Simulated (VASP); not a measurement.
Wanted: the native input for a VASP 6.6.1 run.

| Item | Value |
| --- | --- |
| Task | single point |
| Functional | r2SCAN |
| Potentials or basis | VASP PAW PBE potentials, release 64 (Ti_sv, O) |
| Cutoff | 660 eV |
| k mesh | 3 × 3 × 1 |
| Occupations | fermi-dirac, width 0.01 eV |
| Spin | no spin polarisation |
| Dipole correction | no |
| Further INCAR settings | ALGO = Normal; EDIFF = 1e-06; NBANDS = 60 |

The system is TiO2.

```xyz
12
Lattice="0.0000 -3.7985 0.0000 3.7985 0.0000 0.0000 -3.7985 3.7985 9.7031" Properties=species:S:1:pos:R:3 pbc="T T T"
Ti    0.0007   -1.8985    2.4258
Ti   -1.8985    0.0007    7.2774
Ti    3.7978   -0.0007    0.0000
Ti    1.8985    1.8985    4.8516
O     0.0004   -1.8988    4.4343
O    -0.0005   -0.0004    2.0085
O     0.0005   -1.8989    0.4172
O     1.8989   -1.8997    2.8430
O    -1.8989    0.0005    9.2859
O    -1.8997    1.8989    6.8601
O    -1.8988    0.0004    5.2688
O    -0.0004   -0.0005    7.6946
```

One way to write it, as run:

POSCAR

```
TiO2
1.0
    0.0000000000     -3.7985033733      0.0000000000
    3.7985033733      0.0000000000      0.0000000000
   -3.7985033700      3.7985033700      9.7031425200
Ti O
4 8
Direct
    0.7498139590      0.2501860410      0.2500000000
    0.7498139590      0.2501860410      0.7500000000
    0.0001860410      0.9998139590      0.0000000000
    0.0001860410      0.9998139590      0.5000000000
    0.9568799342      0.4571005492      0.4569997976
    0.2071005492      0.2068799342      0.2069997976
    0.5428994508      0.0431200658      0.0430002024
    0.7931200658      0.7928994508      0.2930002024
    0.9568799342      0.4571005492      0.9569997976
    0.2071005492      0.2068799342      0.7069997976
    0.5428994508      0.0431200658      0.5430002024
    0.7931200658      0.7928994508      0.7930002024
```

INCAR.step1

```
SYSTEM = TiO2
PREC     = Accurate       ! precision mode
ENCUT    = 660            ! plane-wave cutoff, eV
ISMEAR   = -1             ! smearing method
SIGMA    = 0.01           ! smearing width, eV
LREAL    = .FALSE.        ! projectors in reciprocal space
LASPH    = .TRUE.         ! aspherical terms in the spheres
NELM     = 120            ! most SCF steps
NBANDS   = 60             ! bands
GGA      = PE             ! functional
ALGO     = Normal         ! electronic algorithm
EDIFF    = 1E-5           ! SCF threshold, eV
LWAVE    = .TRUE.         ! write WAVECAR
LCHARG   = .FALSE.        ! write CHGCAR
GGA_COMPAT= .FALSE.
```

INCAR.step2

```
SYSTEM = TiO2
PREC     = Accurate       ! precision mode
ENCUT    = 660            ! plane-wave cutoff, eV
EDIFF    = 1E-6           ! SCF threshold, eV
ISMEAR   = -1             ! smearing method
SIGMA    = 0.01           ! smearing width, eV
LREAL    = .FALSE.        ! projectors in reciprocal space
LASPH    = .TRUE.         ! aspherical terms in the spheres
NELM     = 120            ! most SCF steps
ALGO     = Normal         ! electronic algorithm
ISIF     = 2              ! what is computed and relaxed
LWAVE    = .FALSE.        ! write WAVECAR
LCHARG   = .FALSE.        ! write CHGCAR
METAGGA  = R2SCAN         ! meta-GGA
LMIXTAU  = .TRUE.       
NBANDS   = 60             ! bands
ISTART   = 1            
GGA_COMPAT= .FALSE.
```

KPOINTS

```
regular mesh
0
G
  3 3 1
  0 0 0
```

Potentials or basis: VASP PAW PBE potentials, release 64 (Ti_sv, O).

The run is started by

```sh
$ cat potpaw_PBE.64/Ti_sv/POTCAR potpaw_PBE.64/O/POTCAR > POTCAR
$ cp INCAR.step1 INCAR
$ mpirun -np 1 vasp_std > vasp.out
$ cp INCAR.step2 INCAR
$ mpirun -np 1 vasp_std > vasp.out
```

It gave:

```json
{
 "Pressure": "-4.2 GPa",
 "Largest force": "0.073 eV/Å",
 "Band gap on the k mesh": "2.61 eV"
}
```

Caveat: the k points lie up to 0.65 Å⁻¹ apart; the PAW data sets were made with another functional, which shifts forces and pressure a little.

Wall time 10 min on 1 thread of Intel Xeon 8259CL, on a shared host, peak memory 0.35 GiB.
